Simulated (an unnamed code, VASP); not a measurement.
# Two plane-wave programs on BN

Contents of INCAR:

```
SYSTEM = BN
  PREC = Accurate
  ENCUT = 520
  EDIFF = 1E-6
  ISMEAR = 0
  SIGMA = 0.05
  LREAL = .False.
  LASPH = .True.
  NELM = 80
  ALGO = Normal
  ISIF = 2
  LWAVE = .False.
  LCHARG = .False.
  LDIPOL = .True.
  IDIPOL = 3
  DIPOL = 0.5 0.5 0.500
  GGA = PE
  IVDW = 12
  IBRION = 2
  NSW = 60
  EDIFFG = -0.04
```

Contents of KPOINTS:

```
Automatic mesh
0
Gamma
  12 12 1
  0 0 0
```

POSCAR

```
BN
1.0
    2.5022435700      0.0000000000      0.0000000000
   -1.2511217800      2.1670064900      0.0000000000
    0.0000000000      0.0000000000     23.3753904900
B N
2 2
Direct
    0.6666666700      0.3333333300      0.4278003400
    0.3333333300      0.6666666700      0.5720945908
    0.3333333300      0.6666666700      0.4279054092
    0.0000000000      0.0000000000      0.5721996600
```

Input for the unnamed code:

```yaml
crystal:
  lattice:
    - [2.50224357, 0.0, 0.0]
    - [-1.25112178, 2.16700649, 0.0]
    - [0.0, 0.0, 23.37539049]
  atoms:
    - { symbol: B, position: [0.66666667, 0.33333333, 0.42780034] }
    - { symbol: "N", position: [0.33333333, 0.66666667, 0.4279054092] }
    - { symbol: B, position: [0.33333333, 0.66666667, 0.5720945908] }
    - { symbol: "N", position: [0.0, 0.0, 0.57219966] }
basis:
  ecutwfc: 420.0
  fft_grid_basis: typed
kpoints:
  mp_grid: { grid: [12, 12, 1] }
hamiltonian:
  xc: pbe
  dispersion: d3bj
scf:
  occupations: { method: gaussian, width: 0.05 }
output:
  forces: true
  eigenvalues: true
efield:
  axis: 3
  dipole_correction: true
  ramp_width: 0.04
relax:
  adjacent_minimum: "off"
  f_tol: 0.04
  max_steps: 40
```

Alike in both runs: task relaxation of the atoms; functional PBE; dispersion D3(BJ); k mesh 12 × 12 × 1; occupations gaussian, width 0.05 eV; no spin polarisation.

|  | VASP | unnamed code |
| --- | --- | --- |
| version | VASP 6.6.1 | unnamed code |
| potentials or method | VASP PAW PBE potentials, release 64 (B, N) | scalar-relativistic, plane waves, PAW |
| plane-wave cutoff (eV) | 520 | 420 |
| valence electrons in the cell | 16 | 16 |

|  | VASP | unnamed code | unnamed code less VASP |
| --- | --- | --- | --- |
| gap on the k mesh at the Fermi level, each at its own relaxed structure (eV) | 4.51 | 4.51 | -0.003 |

How long it took:

- unnamed code: 14 s of wall time on 1 thread of an AMD EPYC 7R43 (Zen 3), started by `dft run input.yaml --threads 1 --pin off --max-ram 2211MiB --backend cpu --events-out ev --progress --plain --runs-dir out`.

Each run was timed once on a host shared with other jobs, which can slow it. The unnamed code's time covers its whole relaxation, of 5 steps. The unnamed code was a development build.
